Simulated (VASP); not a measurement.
# ZrMnSbF (P4/nmm) in VASP: single point with r2SCAN

Aim: the single point of ZrMnSbF with r2SCAN.

All numbers are computed with VASP 6.6.1; they aren't measurements. Logs are shortened: lines on timing, memory, paths and dates and some standing lists are left out, and cuts for length are marked.

### Step 1. The cell of the first run

Symmetry: P4/nmm, No. 129, tetragonal system. Conventional cell: a = 4.067 Å, b = 4.067 Å, c = 8.962 Å, α = 90.00°, β = 90.00°, γ = 90.00°. Zr (site symmetry 4mm) has 4 F at 2.43 Å and 4 Sb at 3.32 Å within 3.4 Å. Within 3.2 Å of F (site symmetry -4m2) lie 4 Zr at 2.43 Å and 4 F at 2.88 Å. Within 3.3 Å of Mn (site symmetry -4m2) lie 4 Sb at 2.52 Å and 4 Mn at 2.88 Å. Within 3.4 Å of Sb (site symmetry 4mm) lie 4 Mn at 2.52 Å and 4 Zr at 3.32 Å.

### Step 2. Single point, r2SCAN

POSCAR reads:

```
ZrMnSbF
1.0
    4.0674788500      0.0000000000      0.0000000000
    0.0000000000      4.0674788500      0.0000000000
    0.0000000000      0.0000000000      8.9617795500
Zr F Mn Sb
2 2 2 2
Direct
    0.7500000000      0.7500000000      0.3507900000
    0.2500000000      0.2500000000      0.6492100000
    0.2500000000      0.7500000000      0.5000000000
    0.7500000000      0.2500000000      0.5000000000
    0.2500000000      0.7500000000      0.0000000000
    0.7500000000      0.2500000000      0.0000000000
    0.2500000000      0.2500000000      0.1660400000
    0.7500000000      0.7500000000      0.8339600000
```

INCAR.step1 reads:

```
PREC = Accurate
ENCUT = 520
ISMEAR = 1
SIGMA = 0.0101
LREAL = False
LASPH = True
NELM = 100
NBANDS = 47
GGA = PE
ALGO = Normal
EDIFF = 1E-4
LWAVE = True
LCHARG = False
```

INCAR.step2 reads:

```
PREC = Accurate
ENCUT = 520
EDIFF = 1E-7
ISMEAR = 1
SIGMA = 0.0101
LREAL = False
LASPH = True
NELM = 100
ALGO = Normal
ISIF = 2
LWAVE = False
LCHARG = False
METAGGA = R2SCAN
LMIXTAU = True
NBANDS = 47
ISTART = 1
```

KPOINTS reads:

```
Automatic mesh
0
Gamma
  6 6 3
```

Potentials or basis: VASP PAW PBE potentials, release 64 (Zr_sv, F, Mn_pv, Sb).

Started as:

```bash
cat potpaw_PBE.64/Zr_sv/POTCAR potpaw_PBE.64/F/POTCAR potpaw_PBE.64/Mn_pv/POTCAR potpaw_PBE.64/Sb/POTCAR > POTCAR
cp INCAR.step1 INCAR
mpirun -np 1 vasp_std > vasp.out
cp INCAR.step2 INCAR
mpirun -np 1 vasp_std > vasp.out
```

OUTCAR:

```text
PREC = Accurate
   ENCUT = 520
   EDIFF = 1E-7
   ISMEAR = 1
   LREAL = False
   LASPH = True
   NELM = 100
   ISIF = 2
   METAGGA = R2SCAN
   ISTART = 1

 ion  position               nearest neighbor table
   1  0.750  0.750  0.351-   3 2.43   4 2.43   4 2.43   3 2.43   7 3.32   7 3.32   7 3.32   7 3.32

   2  0.250  0.250  0.649-   3 2.43   4 2.43   3 2.43   4 2.43   8 3.32   8 3.32   8 3.32   8 3.32

   3  0.250  0.750  0.500-   1 2.43   2 2.43   2 2.43   1 2.43
   4  0.750  0.250  0.500-   1 2.43   2 2.43   1 2.43   2 2.43
   5  0.250  0.750  0.000-   7 2.52   8 2.52   7 2.52   8 2.52   6 2.88   6 2.88   6 2.88   6 2.88

   6  0.750  0.250  0.000-   7 2.52   8 2.52   8 2.52   7 2.52   5 2.88   5 2.88   5 2.88   5 2.88

   7  0.250  0.250  0.166-   5 2.52   6 2.52   5 2.52   6 2.52   1 3.32   1 3.32   1 3.32   1 3.32

   8  0.750  0.750  0.834-   5 2.52   6 2.52   6 2.52   5 2.52   2 3.32   2 3.32   2 3.32   2 3.32

  LATTYP: Found a simple tetragonal cell.
 ALAT       =     4.0674788500
 C/A-ratio  =     2.2032762506

  Lattice vectors:

 A1 = (   4.0674788500,   0.0000000000,   0.0000000000)
 A2 = (   0.0000000000,   4.0674788500,   0.0000000000)
 A3 = (   0.0000000000,   0.0000000000,   8.9617795500)

Analysis of symmetry for initial positions (statically):
=====================================================================
 Subroutine PRICEL returns:
 Original cell was already a primitive cell.

 Routine SETGRP: Setting up the symmetry group for a
 simple tetragonal supercell.

 Subroutine GETGRP returns: Found 16 space group operations
 (whereof  4 operations were pure point group operations)
 out of a pool of 16 trial point group operations.

The static configuration has the point symmetry C_2h.
 The point group associated with its full space group is D_4h.

Analysis of symmetry for dynamics (positions and initial velocities):
=====================================================================
 Subroutine PRICEL returns:
 Original cell was already a primitive cell.

 Routine SETGRP: Setting up the symmetry group for a
 simple tetragonal supercell.

 Subroutine GETGRP returns: Found 16 space group operations
 (whereof  4 operations were pure point group operations)
 out of a pool of 16 trial point group operations.

The dynamic configuration has the point symmetry C_2h.
 The point group associated with its full space group is D_4h.

[... 108 lines left out ...]
   NSW    =      0    number of steps for IOM
   IBRION =     -1    ionic relax: 0-MD 1-quasi-New 2-CG
   NFREE  =      0    steps in history (QN), initial steepest desc. (CG)
   ISIF   =      2    stress and relaxation
   ISYM   =      2    0-nonsym 1-usesym 2-fastsym
   POTIM  = 0.5000    time-step for ionic-motion
   TEBEG  =    0.0;   TEEND  =   0.0 temperature during run
   PSTRESS=    0.0 pullay stress
   NELECT =      74.0000    total number of electrons
   NUPDOWN=      -1.0000    fix difference up-down
   EMIN   =  10.00;   EMAX   =-10.00  energy-range for DOS
   EFERMI =   0.00;   METHOD = LEGACY
   ISMEAR =     1;   SIGMA  =   0.01  broadening in eV -4-tet -1-fermi 0-gaus
   EFERMI_NEDOS =   21; number of points for ismear=-14 and -15
   IALGO  =     38    algorithm
   IMIX   =      4    mixing-type and parameters
     AMIX     =   0.40;   BMIX     =  1.00
     AMIX_MAG =   1.60;   BMIX_MAG =  1.00
  volume/ion in A,a.u.               =      18.53       125.07
  Fermi-wavevector in a.u.,A,eV,Ry     =   1.298585  2.453970 22.943825  1.686324
  Thomas-Fermi vector in A             =   2.429904
   LORBIT       =      0    0 simple, 1 ext, 2 COOP (PROOUT), +10 PAW based schemes
   METAGGA = R2SCAN    functional components
   LHFCALC =     F    Hartree Fock is set to
   AEXX    =    0.0000 exact exchange contribution
   IVDW    =     0    specifies the selected vdW correction
   LEPSILON=     F    determine dielectric tensor
   LRPA    =     F    only Hartree local field effects (RPA)
 non-spin polarized calculation
 Methfessel and Paxton  Order N= 1 SIGMA  =   0.01
  energy-cutoff  :      520.00
  volume of cell :      148.27
 maximum number of plane-waves:      4032
   NGX = 15   NGY = 15   NGZ = 33

 number of electron      74.0000020 magnetization

 Free energy of the ion-electron system (eV)
  ---------------------------------------------------
  ext. energy  EPLUGINS =         0.00000000
  ---------------------------------------------------
  free energy    TOTEN  =      -137.95111219 eV

  energy without entropy =     -137.95114839  energy(sigma->0) =     -137.95112426

 E-fermi :   8.3115     XC(G=0): -11.4386

 val. band max:        8.3057794439   @ k =   0.3333   0.3333   0.3333
 cond. band min:       8.3172166598   @ k =   0.5000   0.0000   0.0000
 fundamental gap:      0.0114372159
 Fermi energy:         8.3114632232

 k-point     1 :       0.0000    0.0000    0.0000
  band No.  band energies     occupation
      1     -44.4025      2.00000
      2     -44.3934      2.00000
      3     -41.1735      2.00000
      4     -41.1504      2.00000
      5     -41.0189      2.00000
      6     -41.0189      2.00000
[... 989 lines left out ...]
     46      10.1644      0.00000
     47      10.2278      0.00000

------------------------ aborting loop because EDIFF is reached ----------------------------------------

  FORCE on cell =-STRESS in cart. coord.  units (eV):
  Direction    XX          YY          ZZ          XY          YZ          ZX
  --------------------------------------------------------------------------------------
  -------------------------------------------------------------------------------------
  Total      -10.6679890    -10.6679890     -9.5139123      0.0000000     -0.0000000      0.0000000
  in kB     -115.2784903   -115.2784903   -102.8075158      0.0000000     -0.0000000      0.0000000
  external PRESSURE =    -111.1214988 kB  Pullay stress =       0.0000000 kB

 VOLUME and BASIS-vectors are now :
 -----------------------------------------------------------------------------
  energy-cutoff  :      520.00
  volume of cell :      148.27
      direct lattice vectors                 reciprocal lattice vectors
     4.067478850  0.000000000  0.000000000     0.245852538  0.000000000  0.000000000
     0.000000000  4.067478850  0.000000000     0.000000000  0.245852538  0.000000000
     0.000000000  0.000000000  8.961779550     0.000000000  0.000000000  0.111584981

 POSITION                                       TOTAL-FORCE (eV/Angst)
 -----------------------------------------------------------------------------------
      3.05061      3.05061      3.14370         0.000000     -0.000000     -2.626219
      1.01687      1.01687      5.81808         0.000000     -0.000000      2.626219
      1.01687      3.05061      4.48089         0.000000     -0.000000     -0.000000
      3.05061      1.01687      4.48089        -0.000000      0.000000      0.000000
      1.01687      3.05061      0.00000        -0.000000      0.000000      0.000000
      3.05061      1.01687      0.00000        -0.000000     -0.000000      0.000000
      1.01687      1.01687      1.48801         0.000000     -0.000000      1.726806
      3.05061      3.05061      7.47377         0.000000     -0.000000     -1.726806
 -----------------------------------------------------------------------------------
    total drift:                                0.000000     -0.000000     -0.000000

  FREE ENERGIE OF THE ION-ELECTRON SYSTEM (eV)
  ---------------------------------------------------
  free  energy   TOTEN  =      -137.9511121889 eV

  energy  without entropy=     -137.9511483918  energy(sigma->0) =     -137.95112426
```

Run time: 10 min. Hardware: 1 thread of Intel Xeon Platinum 8488C (Sapphire Rapids), shared host; peak memory 0.34 GiB.

What came out:

```
Free energy            : -137.9511 eV
Pressure               : -11.1 GPa
Largest force          : 2.626 eV/Å
Band gap on the k mesh : zero (bands 37 and 38 overlap by 0.36 eV)
```

Forces in eV/Å, atoms in the order of the input:
```
Zr   0.000  0.000 -2.626
Zr   0.000  0.000  2.626
F    0.000  0.000  0.000
F    0.000  0.000  0.000
Mn   0.000  0.000  0.000
Mn   0.000  0.000  0.000
Sb   0.000  0.000  1.727
Sb   0.000  0.000 -1.727
```

Caveat: the cell stands under tension; the PAW data sets were made with another functional, which shifts forces and pressure a little; spin-orbit coupling is left out, which moves the levels of the heavy elements; the run has no spin polarisation.
